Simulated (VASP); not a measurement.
Wanted: the native input for a VASP 6.6.1 run.

```yaml
Task: G0W0 quasiparticle levels
Functional: PBE
Potentials_or_basis: VASP PAW PBE potentials, release 64 (Li_GW, F_GW)
Cutoff: 500 eV
k_mesh: 6 × 6 × 4
Occupations: gaussian, width 0.01 eV
Spin: no spin polarisation
Dipole_correction: no
GW_scheme: G0W0
GW_iterations: 1
Cutoff_of_the_response_function: 150
Frequency_points: 48
Empty_bands: 52
Further_INCAR_settings: ALGO = EVGW0; EDIFF = 1e-08; NBANDS = 60
```

LiF:

```
Li F
1.0
     3.08101    0.00000    0.00000
    -1.54051    2.66824    0.00000
     0.00000    0.00000    4.78534
Li F
2 2
Direct
  0.33333 0.66667 0.99257
  0.66667 0.33333 0.49257
  0.33333 0.66667 0.38243
  0.66667 0.33333 0.88243
```

One way to write it, as run:

POSCAR

```
LiF
1.0
    3.0810126435      0.0000000000      0.0000000000
   -1.5405063218      2.6682352187      0.0000000000
    0.0000000000      0.0000000000      4.7853429566
Li F
2 2
Direct
    0.3333333333      0.6666666667     -0.0074305319
    0.6666666667      0.3333333333      0.4925694681
    0.3333333333      0.6666666667      0.3824305319
    0.6666666667      0.3333333333      0.8824305319
```

INCAR.step1

```
  ALGO = Normal
  EDIFF = 1E-8
  ENCUT = 500
  GGA = PE
  ISMEAR = 0
  LASPH = T
  LCHARG = F
  LREAL = F
  LWAVE = T
  NELM = 80
  PREC = Accurate
  SIGMA = 0.01
```

INCAR.step2

```
  ALGO = Exact
  EDIFF = 1E-8
  ENCUT = 500
  GGA = PE
  ISMEAR = 0
  ISTART = 1
  LASPH = T
  LCHARG = F
  LOPTICS = T
  LREAL = F
  LWAVE = T
  NBANDS = 60
  NELM = 1
  PREC = Accurate
  SIGMA = 0.01
```

INCAR.step3

```
  ALGO = EVGW0
  EDIFF = 1E-8
  ENCUT = 500
  ENCUTGW = 150.0
  GGA = PE
  ISMEAR = 0
  ISTART = 1
  LASPH = T
  LCHARG = F
  LREAL = F
  LWAVE = F
  NBANDS = 60
  NBANDSGW = 16
  NELMGW = 1
  NOMEGA = 48
  PREC = Accurate
  PRECFOCK = Fast
  SIGMA = 0.01
```

KPOINTS

```
k-points
0
Gamma
  6 6 4
```

Potentials or basis: VASP PAW PBE potentials, release 64 (Li_GW, F_GW).

The run is started by

```bash
$ cat potpaw_PBE.64/Li_GW/POTCAR potpaw_PBE.64/F_GW/POTCAR > POTCAR
$ cp INCAR.step1 INCAR
$ mpirun -np 1 vasp_std > vasp.out
$ cp INCAR.step2 INCAR
$ mpirun -np 1 vasp_std > vasp.out
$ cp INCAR.step3 INCAR
$ mpirun -np 1 vasp_std > vasp.out
```

It gave:

```json
{
 "Band gap on the k mesh, mean-field level": "7.84 eV, direct",
 "Quasiparticle gap": "12.00 eV",
 "Least direct quasiparticle gap": "12.00 eV"
}
```

Caveat: bands, screening cutoff and mesh are small and nothing is extrapolated, so the quasiparticle values aren't converged.

It took 16 min on 1 thread of AMD EPYC 7R13 (shared host), peak memory 0.56 GiB.
